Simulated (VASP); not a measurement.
# BN in VASP: single point with PBE+D3(BJ)

Aim: the single point of BN with PBE+D3(BJ).

All numbers are computed with VASP 6.6.1; they aren't measurements. Logs are shortened: lines on timing, memory, paths and dates and some standing lists are left out, and cuts for length are marked.

### Step 1. The cell of the first run

The cell holds a slab with vacuum, 2 atoms: a = 2.506 Å, b = 2.506 Å, c = 26.006 Å, α = 90.00°, β = 90.00°, γ = 120.00°.

### Step 2. Single point, PBE+D3(BJ) (a layer taken out of the bulk)

The input, INCAR:

```
SYSTEM = BN
PREC = Accurate
ENCUT = 520
EDIFF = 1E-6
ISMEAR = 0
SIGMA = 0.1
LREAL = .FALSE.
LASPH = .TRUE.
NELM = 120
ALGO = Normal
ISIF = 2
LWAVE = .FALSE.
LCHARG = .FALSE.
LDIPOL = .TRUE.
IDIPOL = 3
DIPOL = 0.5 0.5 0.500
GGA = PE
IVDW = 12
NBANDS = 11
GGA_COMPAT = .FALSE.
NELMDL = -8
```

The input, KPOINTS:

```
Automatic mesh
0
G
  9 9 1
  0 0 0
```

The input, POSCAR:

```
BN
1.0
    2.5061138137      0.0000000000      0.0000000000
   -1.2530569069      2.1703582275      0.0000000000
    0.0000000000      0.0000000000     26.0058402783
B N
1 1
Direct
    0.6666666667      0.3333333333      0.4999438561
    0.3333333333      0.6666666667      0.5000561439
```

Potentials or basis: VASP PAW PBE potentials, release 64 (B, N).

On the command line:

```bash
> cat potpaw_PBE.64/B/POTCAR potpaw_PBE.64/N/POTCAR > POTCAR
> mpirun -np 1 vasp_std > vasp.out
```

OUTCAR:

```text
SYSTEM = BN
   PREC = Accurate
   ENCUT = 520
   EDIFF = 1E-6
   ISMEAR = 0
   LREAL = .FALSE.
   LASPH = .TRUE.
   NELM = 120
   ISIF = 2
   GGA = PE
   IVDW = 12
   NELMDL = -8
 IVDW          = 12

 ion  position               nearest neighbor table
   1  0.667  0.333  0.500-   2 1.45   2 1.45   2 1.45
   2  0.333  0.667  0.500-   1 1.45   1 1.45   1 1.45

  LATTYP: Found a hexagonal cell.
 ALAT       =     2.5061138137
 C/A-ratio  =    10.3769589937

  Lattice vectors:

 A1 = (   2.5061138137,   0.0000000000,   0.0000000000)
 A2 = (  -1.2530569069,   2.1703582275,   0.0000000000)
 A3 = (   0.0000000000,   0.0000000000,  26.0058402783)

Analysis of symmetry for initial positions (statically):
=====================================================================
 Subroutine PRICEL returns:
 Original cell was already a primitive cell.

 Routine SETGRP: Setting up the symmetry group for a
 hexagonal supercell.

 Subroutine GETGRP returns: Found  6 space group operations
 (whereof  6 operations were pure point group operations)
 out of a pool of 24 trial point group operations.

The static configuration has the point symmetry C_3v.

Analysis of symmetry for dynamics (positions and initial velocities):
=====================================================================
 Subroutine PRICEL returns:
 Original cell was already a primitive cell.

 Routine SETGRP: Setting up the symmetry group for a
 hexagonal supercell.

 Subroutine GETGRP returns: Found  6 space group operations
 (whereof  6 operations were pure point group operations)
 out of a pool of 24 trial point group operations.

The dynamic configuration has the point symmetry C_3v.

 Subroutine INISYM returns: Found  6 space group operations
 (whereof  6 operations are pure point group operations),
 and found     1 'primitive' translations

----------------------------------------------------------------------------------------

                                     Primitive cell

  volume of cell :     141.4500

  direct lattice vectors                    reciprocal lattice vectors
     2.506113814  0.000000000  0.000000000     0.399024176  0.230376716  0.000000000
    -1.253056907  2.170358227  0.000000000     0.000000000  0.460753431  0.000000000
     0.000000000  0.000000000 26.005840278     0.000000000  0.000000000  0.038452901

  length of vectors
     2.506113814  2.506113814 26.005840278     0.460753431  0.460753431  0.038452901

  position of ions in fractional coordinates (direct lattice)
     0.666666667  0.333333333  0.499943856
     0.333333333  0.666666667  0.500056144

  ion indices of the primitive-cell ions
   primitive index   ion index
                 1           1
                 2           2

----------------------------------------------------------------------------------------

 KPOINTS: Automatic mesh

Automatic generation of k-mesh.
 Grid dimensions read from file:
 generate k-points for:    9    9    1

 Generating k-lattice:

  Cartesian coordinates                     Fractional coordinates (reciprocal lattice)
     0.044336020  0.025597413  0.000000000     0.111111111 -0.000000000  0.000000000
     0.000000000  0.051194826  0.000000000     0.000000000  0.111111111  0.000000000
     0.000000000  0.000000000  0.038452901     0.000000000  0.000000000  1.000000000

  Length of vectors
     0.051194826  0.051194826  0.038452901

  Shift w.r.t. Gamma in fractional coordinates (k-lattice)
     0.000000000  0.000000000  0.000000000

 Subroutine IBZKPT returns following result:
 ===========================================

 Found     12 irreducible k-points:

 Following reciprocal coordinates:
            Coordinates               Weight
  0.000000  0.000000  0.000000      1.000000
  0.111111  0.000000  0.000000      6.000000
  0.222222  0.000000  0.000000      6.000000
  0.333333  0.000000  0.000000      6.000000
  0.444444  0.000000  0.000000      6.000000
  0.111111  0.111111  0.000000      6.000000
  0.222222  0.111111  0.000000     12.000000
  0.333333  0.111111  0.000000     12.000000
  0.444444  0.111111  0.000000      6.000000
  0.222222  0.222222  0.000000      6.000000
  0.333333  0.222222  0.000000     12.000000
  0.333333  0.333333  0.000000      2.000000
   k-points           NKPTS =     12   k-points in BZ     NKDIM =     12   number of bands    NBANDS=     11
   number of dos      NEDOS =    301   number of ions     NIONS =      2
   total plane-waves  NPLWV =  78400
   dimension x,y,z NGX =    20 NGY =   20 NGZ =  196
   dimension x,y,z NGXF=    40 NGYF=   40 NGZF=  392
   ions per type =               1   1
   NGX,Y,Z   is equivalent  to a cutoff of  13.27, 13.27, 12.53 a.u.
   NGXF,Y,Z  is equivalent  to a cutoff of  26.53, 26.53, 25.06 a.u.
 SYSTEM =  BN
   PREC   = accura    normal or accurate (medium, high low for compatibility)
   ISTART =      0    job   : 0-new  1-cont  2-samecut
   ICHARG =      2    charge: 1-file 2-atom 10-const
   ISPIN  =      1    spin polarized calculation?
   LNONCOLLINEAR =      F non collinear calculations
   LSORBIT =      F    spin-orbit coupling
   LASPH  =      T    aspherical Exc in radial PAW
   ENCUT  =  520.0 eV  38.22 Ry    6.18 a.u.   4.66  4.66 48.35*2*pi/ulx,y,z
   NELM   =    120;   NELMIN=  2; NELMDL= -8     # of ELM steps
   EDIFF  = 0.1E-05   stopping-criterion for ELM
   LREAL  =      F    real-space projection
   EDIFFG = 0.1E-04   stopping-criterion for IOM
   NSW    =      0    number of steps for IOM
   IBRION =     -1    ionic relax: 0-MD 1-quasi-New 2-CG
   NFREE  =      0    steps in history (QN), initial steepest desc. (CG)
   ISIF   =      2    stress and relaxation
   ISYM   =      2    0-nonsym 1-usesym 2-fastsym
   POTIM  = 0.5000    time-step for ionic-motion
   TEBEG  =    0.0;   TEEND  =   0.0 temperature during run
   PSTRESS=    0.0 pullay stress
   NELECT =       8.0000    total number of electrons
   NUPDOWN=      -1.0000    fix difference up-down
   EMIN   =  10.00;   EMAX   =-10.00  energy-range for DOS
   EFERMI =   0.00;   METHOD = LEGACY
   ISMEAR =     0;   SIGMA  =   0.10  broadening in eV -4-tet -1-fermi 0-gaus
   EFERMI_NEDOS =   21; number of points for ismear=-14 and -15
   IALGO  =     38    algorithm
   IMIX   =      4    mixing-type and parameters
     AMIX     =   0.40;   BMIX     =  1.00
     AMIX_MAG =   1.60;   BMIX_MAG =  1.00
  volume/ion in A,a.u.               =      70.73       477.28
  Fermi-wavevector in a.u.,A,eV,Ry     =   0.628401  1.187506  5.372781  0.394888
  Thomas-Fermi vector in A             =   1.690334
   LORBIT       =      0    0 simple, 1 ext, 2 COOP (PROOUT), +10 PAW based schemes
   GGA     = PE    functional components
   LHFCALC =     F    Hartree Fock is set to
   AEXX    =    0.0000 exact exchange contribution
   IVDW    =    12    specifies the selected vdW correction
   LEPSILON=     F    determine dielectric tensor
   LRPA    =     F    only Hartree local field effects (RPA)
 non-spin polarized calculation
 Gauss-broadening in eV      SIGMA  =   0.10
  energy-cutoff  :      520.00
  volume of cell :      141.45
 maximum number of plane-waves:      3835
 NGX is ok and might be reduce to    20

 number of electron       7.9999999 magnetization

 dipolmoment           0.000000      0.000000      0.000702 electrons x Angstroem

 Free energy of the ion-electron system (eV)
  ---------------------------------------------------
  ext. energy  EPLUGINS =         0.00000000
  ---------------------------------------------------
  free energy    TOTEN  =       -17.59968039 eV

  energy without entropy =      -17.59968039  energy(sigma->0) =      -17.59968039

 E-fermi :  -4.3247     XC(G=0):  -1.6390

 val. band max:       -4.7742548980   @ k =   0.3333   0.3333   0.0000
 cond. band min:      -0.0934769294   @ k =   0.3333   0.3333   0.0000
 fundamental gap:      4.6807779686
 Fermi energy:        -4.3247080953

 k-point     1 :       0.0000    0.0000    0.0000
  band No.  band energies     occupation
      1     -22.4308      2.00000
      2     -10.0109      2.00000
      3      -6.1183      2.00000
      4      -6.1183      2.00000
      5      -0.0900      0.00000
      6       0.7964      0.00000
      7       1.0744      0.00000
      8       1.5329      0.00000
      9       1.7969      0.00000
     10       2.7007      0.00000
     11       3.0412      0.00000

 k-point     2 :       0.1111    0.0000    0.0000
  band No.  band energies     occupation
      1     -22.1945      2.00000
      2      -9.6933      2.00000
      3      -7.0764      2.00000
      4      -6.5576      2.00000
      5       0.3144      0.00000
      6       1.1737      0.00000
      7       1.4689      0.00000
      8       1.9186      0.00000
      9       2.1930      0.00000
     10       3.0746      0.00000
     11       3.4383      0.00000

 k-point     3 :       0.2222    0.0000    0.0000
  band No.  band energies     occupation
      1     -21.5110      2.00000
      2      -9.2595      2.00000
      3      -8.7685      2.00000
      4      -7.4920      2.00000
      5       1.4673      0.00000
      6       2.2527      0.00000
      7       2.6501      0.00000
      8       3.0489      0.00000
      9       3.3644      0.00000
     10       4.0762      0.00000
     11       4.5818      0.00000
[... 99 lines left out ...]
 k-point    11 :       0.3333    0.2222    0.0000
  band No.  band energies     occupation
      1     -19.1032      2.00000
      2     -12.9157      2.00000
      3     -10.8844      2.00000
      4      -5.3162      2.00000
      5       0.2915      0.00000
      6       6.9158      0.00000
      7       7.6930      0.00000
      8       8.5044      0.00000
      9       8.6927      0.00000
     10       8.7817      0.00000
     11       9.3003      0.00000

 k-point    12 :       0.3333    0.3333    0.0000
  band No.  band energies     occupation
      1     -18.7725      2.00000
      2     -12.6727      2.00000
      3     -11.9379      2.00000
      4      -4.7743      2.00000
      5      -0.0935      0.00000
      6       7.5910      0.00000
      7       8.5642      0.00000
      8       9.8430      0.00000
      9      10.3716      0.00000
     10      11.1578      0.00000
     11      11.5320      0.00000

------------------------ aborting loop because EDIFF is reached ----------------------------------------

 vacuum level on the upper side and lower side of the slab       (xc-potential included)         0.002        -0.021

 Edisp (eV)   -0.15448

 E8    (eV) :    -0.0496

  FORCE on cell =-STRESS in cart. coord.  units (eV):
  Direction    XX          YY          ZZ          XY          YZ          ZX
  --------------------------------------------------------------------------------------
  -------------------------------------------------------------------------------------
  Total       0.14922     0.14922    -0.01921    -0.00000    -0.00000     0.00000
  in kB       1.69016     1.69016    -0.21756    -0.00000    -0.00000     0.00000
  external pressure =        1.05 kB  Pullay stress =        0.00 kB

 VOLUME and BASIS-vectors are now :
 -----------------------------------------------------------------------------
  energy-cutoff  :      520.00
  volume of cell :      141.45
      direct lattice vectors                 reciprocal lattice vectors
     2.506113814  0.000000000  0.000000000     0.399024176  0.230376716  0.000000000
    -1.253056907  2.170358227  0.000000000     0.000000000  0.460753431  0.000000000
     0.000000000  0.000000000 26.005840278     0.000000000  0.000000000  0.038452901

 POSITION                                       TOTAL-FORCE (eV/Angst)
 -----------------------------------------------------------------------------------
      1.25306      0.72345     13.00146        -0.000000      0.000000      0.042119
     -0.00000      1.44691     13.00438         0.000000      0.000000     -0.042119
 -----------------------------------------------------------------------------------
    total drift:                                0.000000     -0.000000      0.000016

  FREE ENERGIE OF THE ION-ELECTRON SYSTEM (eV)
  ---------------------------------------------------
  free  energy   TOTEN  =       -17.7541622556 eV

  energy  without entropy=      -17.7541622556  energy(sigma->0) =      -17.75416226

 vacuum level on the upper side and lower side of the slab         1.034         1.011
```

Run time: 36 s. Hardware: 1 thread of AMD EPYC 7R13 (Zen 3), shared host; peak memory 0.22 GiB.

What came out:

- Free energy: -17.7542 eV
- Largest force: 0.042 eV/Å
- Band gap on the k mesh: 4.68 eV
- Dispersion energy per atom: -0.077 eV

Forces on the atoms (eV/Å):
```
B    0.000  0.000  0.042
N    0.000  0.000 -0.042
```

Levels at points of the mesh, in eV from the valence-band top:
```
           k point  band 1  band 2  band 3  band 4  band 5  band 6  band 7  band 8
(0.00, 0.00, 0.00)  -17.66   -5.24   -1.34   -1.34    4.68    5.57    5.85    6.31
```

Caveat: the cell differs from its parent crystal (a layer taken out of the bulk).
